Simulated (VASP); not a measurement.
# Eu: single point with LDA

Crystal: Eu.

```
CELL_PARAMETERS angstrom
1.99707 -3.47971 0.00000
1.99707 3.47971 0.00000
0.00000 0.00000 6.34073
ATOMIC_POSITIONS crystal
Eu 0.83687 0.16313 0.75000
Eu 0.16313 0.83687 0.25000
```

| Item | Value |
| --- | --- |
| Program | VASP 6.6.1 |
| Task | single point |
| Functional | LDA |
| Potentials or basis | VASP PAW PBE potentials, release 64 (Eu) |
| Cutoff | 520 eV |
| k mesh | 10 × 10 × 5 |
| Occupations | fermi-dirac, width 0.08 eV |
| Spin | collinear spin, antiferromagnetic start |
| Starting moments | [7.0, -7.0] μB |
| Dipole correction | no |
| Further INCAR settings | ALGO = Normal; EDIFF = 1e-07; NBANDS = 28 |

```yaml
Pressure: -3.3 GPa
Largest_force: 0.012 eV/Å
Band_gap_on_the_k_mesh: zero (filled and empty bands overlap)
Net_moment: 0.00 μB per cell
Site_moments: Eu +6.65, -6.65 μB
Valence_electrons_inside_the_program's_atomic_spheres: Eu 14.66
```

Forces in eV/Å, atoms in the order of the input:
```
Eu   0.000  0.012  0.000
Eu   0.000 -0.012  0.000
```

Stress tensor (GPa, compression positive):
```
-3.88  0.00  0.00
 0.00 -3.78  0.00
 0.00  0.00 -2.14
```

Levels at points of the mesh, in eV from the Fermi level:
Spin up:
| k point | band 14 | band 15 | band 16 | band 17 | band 18 | band 19 | band 20 | band 21 |
| --- | --- | --- | --- | --- | --- | --- | --- | --- |
| (0.00, 0.00, 0.00) | -0.41 | -0.37 | -0.37 | -0.33 | 1.14 | 1.83 | 1.91 | 2.32 |
| (0.50, 0.00, 0.00) | -0.38 | -0.37 | -0.35 | -0.33 | -0.19 | 0.37 | 1.75 | 1.83 |
| (0.50, 0.50, 0.00) | -0.38 | -0.37 | -0.35 | -0.33 | -0.14 | 0.35 | 1.61 | 1.89 |
Spin down:
```csv
k point,band 13,band 14,band 15,band 16,band 17,band 18,band 19,band 20,band 21,band 22
"(0.00, 0.00, 0.00)",-0.41,-0.41,-0.37,-0.37,-0.33,1.14,1.83,1.91,2.32,2.87
"(0.50, 0.00, 0.00)",-0.41,-0.38,-0.37,-0.35,-0.33,-0.19,0.37,1.75,1.83,2.34
"(0.50, 0.50, 0.00)",-0.42,-0.38,-0.37,-0.35,-0.33,-0.14,0.35,1.61,1.89,2.26
```

Run time: 14 min on 1 thread of Intel Xeon 8481C, on a shared host, peak memory 0.44 GiB.

Caveat: the cell stands under tension; the antiferromagnetic order is the one typed at the start, and another may lie lower; the PAW data sets were made with another functional, which shifts forces and pressure a little; spin-orbit coupling is left out, which moves the levels of the heavy elements; semilocal functionals describe open f shells poorly, which spoils levels, moments and volumes. The state reached can hang on the start; a lower one may exist.
